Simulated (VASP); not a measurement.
# Be8Se7 (a cell with a defect) in VASP: notebook, part 2 of 2

VASP 6.6.1. The steps go on from the part before.

### 3 Single point, PBE

This run uses another cell than the first one, of 17.98 Å³/atom.

Contents of INCAR:

```
PREC = Accurate
ENCUT = 520
EDIFF = 1E-6
ISMEAR = -1
SIGMA = 0.01
LREAL = False
LASPH = True
NELM = 120
ALGO = Normal
ISIF = 2
LWAVE = False
LCHARG = True
GGA = PE
LELF = True
LVHAR = True
NBANDS = 42
GGA_COMPAT = False
```

Contents of KPOINTS:

```
regular mesh
0
Gamma
  3 2 3
```

Contents of POSCAR:

```
Be8Se7
1.0
   -5.0517130000     -0.1409170000     -0.1119560000
   -2.2170060000      5.1603610000      7.8193410000
    2.6107960000      5.1726670000     -2.4833870000
Be Se
8 7
Direct
    0.0901329514      1.0126399830      0.0469300246
    0.5053430007      0.5052042031      0.5060144705
    0.7441098237      0.7612687416      0.2221374775
    0.5792881163      0.1213646460      0.3643281421
    0.2652320785      0.2515113751      0.7504939362
    0.8450664814      0.3807323164      0.1386056819
    0.1341229001      0.6243196729      0.8795792006
    0.3966770573      0.8836543422      0.6523273460
    0.6868084621      0.1929286660      0.0821884386
    0.2145508159      0.6875834678      0.5689666368
    0.3083799116      0.3134098883      0.4400207490
    0.9346111886      0.4340230298      0.8178889321
    0.5774131440      0.5721598968      0.1973246511
    0.8603120299      0.8094459994      0.9462275502
    0.0674508644      0.0669691955      0.6898576206
```

Potentials or basis: VASP PAW PBE potentials, release 64 (Be, Se).

Command:

```console
> cat potpaw_PBE.64/Be/POTCAR potpaw_PBE.64/Se/POTCAR > POTCAR
> mpirun -np 1 vasp_std > vasp.out
```

OUTCAR:

```text
PREC = Accurate
   ENCUT = 520
   EDIFF = 1E-6
   ISMEAR = -1
   LREAL = False
   LASPH = True
   NELM = 120
   ISIF = 2
   GGA = PE

 ion  position               nearest neighbor table
   1  0.090  0.013  0.047-  15 2.25  14 2.43   9 2.50
   2  0.505  0.505  0.506-  12 2.18  10 2.22  13 2.23  11 2.23
   3  0.744  0.761  0.222-  14 2.13  13 2.13  10 2.40
   4  0.579  0.121  0.364-   9 2.20  11 2.26  15 2.38
   5  0.265  0.252  0.750-  11 2.14  15 2.17   9 2.21  12 2.36
   6  0.845  0.381  0.139-   9 2.10  13 2.20  11 2.25  12 2.32
   7  0.134  0.624  0.880-  14 2.20  13 2.22  12 2.23  10 2.26
[... 671 lines left out ...]
    -5.051713000 -0.140917000 -0.111956000    -0.197445362  0.055268593 -0.092455802
    -2.217006000  5.160361000  7.819341000    -0.003444088  0.047589914  0.095504634
     2.610796000  5.172667000 -2.483387000    -0.001943034  0.147352835 -0.097796162

 POSITION                                       TOTAL-FORCE (eV/Angst)
 -----------------------------------------------------------------------------------
     -0.36082      0.29528     -0.02780         0.299532      0.062721     -0.317357
     -2.35179      5.15327      2.63716        -0.054552     -0.148813     -0.087265
     -4.86681      4.97261      5.31766        -0.392829      0.865425     -0.596356
     -2.24428      2.42920     -0.02063         0.084316     -0.125838     -0.435289
      0.06191      5.14257      0.07319         0.430886      0.470564      0.067336
     -4.75125      2.56259      2.53825        -1.098131      0.105871      0.317932
      0.23473      7.75258      2.68242        -0.158555     -0.304965     -0.242259
     -2.25987      7.87835      5.24520         0.038954     -0.221297      0.059764
     -3.68271      1.32393      1.22758        -0.024499     -0.990267     -0.719198
     -1.12277      6.46102      3.93947         0.534320      0.104950      0.969591
     -1.10387      3.84993      1.32339        -0.306630     -0.149523      0.346975
     -3.54828      6.33868      1.25800        -0.371024      0.338142     -0.151425
     -3.67023      3.89188      3.91924         0.672282     -0.206725     -0.041752
     -3.67019      8.95032      3.88317         0.018069      0.583483      1.289383
      1.31186      3.90448     -1.19708         0.327861     -0.383729     -0.460081
 -----------------------------------------------------------------------------------
    total drift:                                0.000069     -0.000297      0.000854

  FREE ENERGIE OF THE ION-ELECTRON SYSTEM (eV)
  ---------------------------------------------------
  free  energy   TOTEN  =       -61.8847656444 eV

  energy  without entropy=      -61.8847656444  energy(sigma->0) =      -61.88476564
```

OSZICAR:

```text
N       E                     dE             d eps       ncg     rms          rms(c)
DAV:   1     0.250599061678E+03    0.25060E+03   -0.22940E+04   840   0.116E+03
DAV:   2    -0.362245714233E+02   -0.28682E+03   -0.27285E+03  1054   0.195E+02
DAV:   3    -0.622580878085E+02   -0.26034E+02   -0.25826E+02  1064   0.662E+01
DAV:   4    -0.627862698322E+02   -0.52818E+00   -0.52700E+00  1112   0.105E+01
DAV:   5    -0.627929461221E+02   -0.66763E-02   -0.66718E-02  1096   0.121E+00    0.918E+00
DAV:   6    -0.620872185615E+02    0.70573E+00   -0.64006E-01  1104   0.286E+00    0.563E+00
DAV:   7    -0.618794289686E+02    0.20779E+00   -0.89102E-01  1072   0.343E+00    0.886E-01
DAV:   8    -0.618835532727E+02   -0.41243E-02   -0.82190E-02   976   0.112E+00    0.473E-01
DAV:   9    -0.618840539227E+02   -0.50065E-03   -0.56980E-03  1112   0.306E-01    0.224E-01
DAV:  10    -0.618845970801E+02   -0.54316E-03   -0.20806E-03  1040   0.172E-01    0.607E-02
DAV:  11    -0.618847063442E+02   -0.10926E-03   -0.15682E-04  1080   0.560E-02    0.461E-02
DAV:  12    -0.618847517643E+02   -0.45420E-04   -0.93715E-05  1072   0.393E-02    0.156E-02
DAV:  13    -0.618847654920E+02   -0.13728E-04   -0.29754E-05  1032   0.210E-02    0.152E-02
DAV:  14    -0.618847656444E+02   -0.15241E-06   -0.20981E-06   768   0.727E-03
   1 F= -.61884766E+02 E0= -.61884766E+02  d E =-.608781E-13
```

stdout:

```text
POSCAR found type information on POSCAR BeSe
 POSCAR found :  2 types and      15 ions
 scaLAPACK will be used
 LDA part: xc-table for (Slater+PW92), standard interpolation
 POSCAR, INCAR and KPOINTS ok, starting setup
 FFT: planning ... GRIDC
 FFT: planning ... GRID_SOFT
 FFT: planning ... GRID
 WAVECAR not read
 entering main loop
```

Run time: 3.2 min. Hardware: 1 thread of Intel Xeon 8481C, shared host; peak memory 0.38 GiB.

What came out:

| Quantity | Value |
| --- | --- |
| Free energy | -61.8848 eV |
| Pressure | -0.8 GPa |
| Largest force | 1.415 eV/Å |
| Band gap on the k mesh | 1.64 eV |

Forces in eV/Å, atoms in the order of the input:
```
Be   0.300  0.063 -0.317
Be  -0.055 -0.149 -0.087
Be  -0.393  0.865 -0.596
Be   0.084 -0.126 -0.435
Be   0.431  0.471  0.067
Be  -1.098  0.106  0.318
Be  -0.159 -0.305 -0.242
Be   0.039 -0.221  0.060
Se  -0.024 -0.990 -0.719
Se   0.534  0.105  0.970
Se  -0.307 -0.150  0.347
Se  -0.371  0.338 -0.151
Se   0.672 -0.207 -0.042
Se   0.018  0.583  1.289
Se   0.328 -0.384 -0.460
```

Caveat: the k points lie up to 0.45 Å⁻¹ apart.

### 4 Single point, PBE

This run uses another cell than the first one, of 18.25 Å³/atom.

INCAR is that of step 3.

KPOINTS is that of step 3.

Contents of POSCAR:

```
Be8Se7
1.0
   -5.0768910000     -0.1416200000     -0.1125140000
   -2.2280550000      5.1860800000      7.8583120000
    2.6238080000      5.1984480000     -2.4957640000
Be Se
8 7
Direct
    0.0567543264      1.0025105220      0.0219947915
    0.4997470036      0.5039474229      0.4947681538
    0.7556359233      0.7659701045      0.2521265808
    0.6150090357      0.1398856958      0.4020613788
    0.2612204530      0.2598333612      0.7644022682
    0.8784324278      0.3775767531      0.1341841551
    0.1506797645      0.6297378860      0.9002310329
    0.3935556762      0.8857435484      0.6398424017
    0.7007503090      0.1899492859      0.0829547715
    0.2036921347      0.6811294889      0.5712169979
    0.3035538909      0.3095692683      0.4334411561
    0.9437481747      0.4324383155      0.8137409314
    0.5889870406      0.5702250858      0.2035121697
    0.8466886646      0.8117724169      0.9419735184
    0.0442838619      0.0715351471      0.6817783855
```

Command:

```console
> cat potpaw_PBE.64/Be/POTCAR potpaw_PBE.64/Se/POTCAR > POTCAR
> mpirun -np 1 vasp_std > vasp.out
```

Run time: 2.9 min. Hardware: 1 thread of Intel Xeon 8481C, shared host; peak memory 0.38 GiB.

It converged, with:

- Free energy: -61.6330 eV
- Pressure: -1.4 GPa
- Largest force: 1.680 eV/Å
- Band gap on the k mesh: 1.44 eV

Forces on the atoms (eV/Å):
```
Be   0.330  0.386 -0.207
Be   0.004  0.202 -0.362
Be  -0.171  0.096 -0.230
Be   0.024 -1.542  0.037
Be   0.067 -0.285 -0.260
Be   0.051 -0.293  0.514
Be   0.090 -0.877 -0.185
Be   0.276 -0.562 -0.006
Se   0.437 -0.624 -0.504
Se  -0.260  0.606  1.065
Se  -0.341  1.166  0.204
Se  -0.014  0.764  0.431
Se   0.225 -0.364  0.060
Se   0.414  0.815  0.577
Se  -1.130  0.512 -1.132
```

Stress tensor (GPa, compression positive):
```
-0.24 -2.63 -1.61
-2.63 -1.41 -1.59
-1.61 -1.59 -2.42
```

Levels at points of the mesh, in eV from the valence-band top:
```
           k point  band 26  band 27  band 28  band 29  band 30  band 31  band 32  band 33
(0.00, 0.00, 0.00)    -2.11    -1.55    -1.45    -0.52     1.63     1.91     2.41     2.93
(0.00, 0.50, 0.00)    -2.39    -1.74    -1.33     0.00     1.44     1.85     2.62     2.73
```

Caveat: the k points lie up to 0.45 Å⁻¹ apart.

### 5 Summary

| cell | gap on the mesh (eV) | pressure (GPa) | largest force (eV/Å) |
| --- | --- | --- | --- |
| a = 4.985, b = 9.494, c = 6.216 Å, angles 88.6, 115.3, 78.6°, 15 atoms, atomic positions A | 1.92 | 2.2 | 1.71 |
| a = 5.055, b = 9.627, c = 6.304 Å, angles 88.6, 115.3, 78.6°, 15 atoms, atomic positions B | 1.64 | -0.8 | 1.42 |
| a = 5.080, b = 9.675, c = 6.335 Å, angles 88.6, 115.3, 78.6°, 15 atoms, atomic positions C | 1.44 | -1.4 | 1.68 |

Alike in all rows: task single point; level PBE; potentials or basis VASP PAW PBE potentials, release 64 (Be, Se); no spin polarisation; k mesh 3 × 2 × 3; cutoff (eV) 520; smearing fermi-dirac 0.01 eV.

Caveats: all runs use coarse meshes.

Absolute energies hang on the potentials; compare differences alone.
